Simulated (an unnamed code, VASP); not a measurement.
## TiTeS: VASP beside the unnamed code

```
Ti S Te
1.0
     3.55601    0.00000    0.00000
    -1.77800    3.07959    0.00000
     0.00000    0.00000   31.07882
Ti S Te
1 1 1
Direct
  0.33333 0.66667 0.29652
  0.66667 0.33333 0.33785
  0.66667 0.33333 0.23439
```

Alike in both runs: task single point; functional r2SCAN; k mesh 12 × 12 × 1; no spin polarisation.

```csv
,VASP,unnamed code
version,VASP 6.6.1,unnamed code
potentials or method,"VASP PAW PBE potentials, release 64 (Ti_sv, S, Te)","plane waves, PAW"
plane-wave cutoff (eV),520,500
occupations,"gaussian, width 0.01 eV",fixed
valence electrons in the cell,24,34
```

|  | VASP | unnamed code | unnamed code less VASP |
| --- | --- | --- | --- |
| gap on the k mesh at the Fermi level (eV) | 0.44 | 0.44 | -0.001 |
| rms of the force components (eV/Å) | 0.015 | 0.000 | -0.0146 |

VASP's potentials were made for PBE, not for r2SCAN. Atom by atom the forces differ by 0.015 eV/Å (rms over components). VASP's potentials hold 24 valence electrons a cell and the unnamed code's 34, so a difference there can come from the potentials and not from the codes.

Spin-orbit coupling is off throughout.

Run times:

|  | VASP | unnamed code |
| --- | --- | --- |
| wall time | not given | 14 s |
| run on | 1 core | 4 threads |
| processor | Intel Xeon Platinum 8488C (Sapphire Rapids) | Arm Neoverse V1 |
| launch command | `mpirun -np 1 vasp_std > vasp.out` | `dft run input.yaml --threads 4 --pin off --max-ram 5529MiB --backend cpu --events-out ev --progress --plain --runs-dir out` |

Each run was timed once on a shared host, so it is rough. A time includes anything else that the run computed. The unnamed code was a development build.
